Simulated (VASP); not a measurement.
Input of a VASP 6.6.1 run:

Contents of INCAR:

```
SYSTEM = LaSeCl
ALGO     = Normal         ! electronic algorithm
DIPOL    = 0.5 0.5 0.500
EDIFF    = 1E-6           ! SCF threshold, eV
ENCUT    = 400            ! plane-wave cutoff, eV
GGA      = PE             ! functional
GGA_COMPAT= .False.      
IDIPOL   = 3            
ISIF     = 2              ! what is computed and relaxed
ISMEAR   = 0              ! smearing method
IVDW     = 12             ! dispersion correction
LASPH    = .True.         ! aspherical terms in the spheres
LCHARG   = .False.        ! write CHGCAR
LDIPOL   = .True.       
LMAXMIX  = 6              ! l up to which the mixer works
LREAL    = .False.        ! projectors in reciprocal space
LWAVE    = .False.        ! write WAVECAR
NBANDS   = 19             ! bands
NELM     = 200            ! most SCF steps
NELMDL   = -8           
PREC     = Accurate       ! precision mode
SIGMA    = 0.02           ! smearing width, eV
```

The input KPOINTS:

```
k-points
0
Gamma
  6 6 1
  0 0 0
```

Contents of POSCAR:

```
LaSeCl
1.0
    4.7024719147      0.0000000000      0.0000000000
   -2.3512359574      4.0724601387      0.0000000000
    0.0000000000      0.0000000000     32.0000000000
La Se Cl
1 1 1
Direct
    0.0000000000      0.0000000000      0.5029880117
    0.3333333333      0.6666666667      0.5389685250
    0.6666666667      0.3333333333      0.4580434633
```

Potentials or basis: VASP PAW PBE potentials, release 64 (La, Se, Cl).

Command:

```console
$ cat potpaw_PBE.64/La/POTCAR potpaw_PBE.64/Se/POTCAR potpaw_PBE.64/Cl/POTCAR > POTCAR
$ mpirun -np 1 vasp_std > vasp.out
```

(1) What does it give for the band gap on the k mesh?

(2) What does it give for the dispersion energy per atom?

Results:

(1) 3.01 eV (least direct gap 3.02 eV).

(2) -0.157 eV.

Caveat: the cell differs from its parent crystal (biaxial strain +0.070, then relaxed in part); spin-orbit coupling is left out, which moves the levels of the heavy elements.

The PBE+D3(BJ) single point behind this (3 atoms in its input) took 3 min (wall time) on one MPI rank of Intel Xeon 8481C. The host was shared with other jobs.
